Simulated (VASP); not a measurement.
MgF2, 6 atoms in the cell. The structure is tetragonal, space group P4_2/mnm (No. 136). The conventional cell has a = 4.625 Å, b = 4.625 Å, c = 3.052 Å, α = 90.00°, β = 90.00°, γ = 90.00°. Mg (site symmetry mmm) has 6 F at 1.98 to 2.00 Å within 2.6 Å. Within 2.6 Å of F (site symmetry m2m) lie 3 Mg at 1.98 to 2.00 Å and 1 F at 2.58 Å. 

| Property | Result |
| --- | --- |
| Program | VASP 6.6.1 |
| Task | single point |
| Functional | PBE |
| Potentials or basis | VASP PAW PBE potentials, release 64 (Mg, F) |
| Cutoff | 600 eV |
| k mesh | 4 × 4 × 6 |
| Occupations | gaussian, width 0.01 eV |
| Spin | no spin polarisation |
| Dipole correction | no |
| Further INCAR settings | ALGO = Normal; EDIFF = 1e-06; NBANDS = 25 |

Potentials or basis: VASP PAW PBE potentials, release 64 (Mg, F).

The run is started by

```bash
$ cat potpaw_PBE.64/Mg/POTCAR potpaw_PBE.64/F/POTCAR > POTCAR
$ mpirun -np 1 vasp_std > vasp.out
```

Hardware: 1 thread of Intel Xeon 8259CL (shared host).

**Question.** How long does it take, and how much memory?

**Answer.** Run time: 52 s on 1 thread of Intel Xeon 8259CL, with other jobs on the host, peak memory 0.2 GiB. Counts: scf iterations 11, k points 24.
